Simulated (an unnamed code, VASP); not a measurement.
# C in VASP and in the unnamed code

File INCAR:

```
SYSTEM = C
PREC = Accurate
ENCUT = 600
EDIFF = 1E-6
ISMEAR = 0
SIGMA = 0.02
LREAL = .FALSE.
LASPH = .TRUE.
NELM = 120
ALGO = Normal
ISIF = 2
LWAVE = .FALSE.
LCHARG = .TRUE.
GGA = PE
LELF = .TRUE.
LVHAR = .TRUE.
NBANDS = 11
GGA_COMPAT = .FALSE.
```

File KPOINTS:

```
Automatic mesh
0
G
  16 16 16
  0 0 0
```

Contents of POSCAR:

```
C
1.0
    0.0000000000      1.7677523393      1.7677523393
    1.7677523393      0.0000000000      1.7677523393
    1.7677523393      1.7677523393      0.0000000000
C
2
Direct
    0.0000000000      0.0000000000      0.0000000000
    0.2500000000      0.2500000000      0.2500000000
```

Input for the unnamed code:

```yaml
crystal:
  lattice:
    - [0.0, 1.7677523393, 1.7677523393]
    - [1.7677523393, 0.0, 1.7677523393]
    - [1.7677523393, 1.7677523393, 0.0]
  atoms:
    - { symbol: C, position: [0.0, 0.0, 0.0] }
    - { symbol: C, position: [0.25, 0.25, 0.25] }
basis:
  ecutwfc: 420
kpoints:
  mp_grid: { grid: [16, 16, 16] }
hamiltonian:
  xc: pbe
scf:
  occupations: { method: gaussian, width: 0.02 }
output:
  forces: true
  stress: true
  eigenvalues: true
  write_density: true
  write_potential: true
  elf: true
  volumetric_format: npy
```

Alike in both runs: task single point; functional PBE; k mesh 16 × 16 × 16; occupations gaussian, width 0.02 eV; no spin polarisation.

```csv
,VASP,unnamed code
version,VASP 6.6.1,unnamed code
potentials or method,"VASP PAW PBE potentials, release 64 (C)","scalar-relativistic, plane waves, PAW"
plane-wave cutoff (eV),600,420
valence electrons in the cell,8,8
```

|  | VASP | unnamed code | unnamed code less VASP |
| --- | --- | --- | --- |
| gap on the k mesh at the Fermi level (eV) | 4.19 | 4.20 | +0.005 |
| least direct gap on the mesh (eV) | 5.66 | 5.67 | +0.005 |
| pressure (GPa) | 14.0 | 13.9 | -0.07 |

With one functional, cell and mesh, what is left measures potentials, basis and numerics.

Run times:

- unnamed code: 1.5 s of wall time on 1 thread of an Intel Xeon at 2.3 GHz, started by `dft run input.yaml --threads 1 --pin off --max-ram 3072MiB --backend cpu --events-out ev --progress --plain --runs-dir out`.

Each run was timed once on a host shared with other jobs, which can slow it. A run may also have computed things that aren't shown. The unnamed code was a development build.
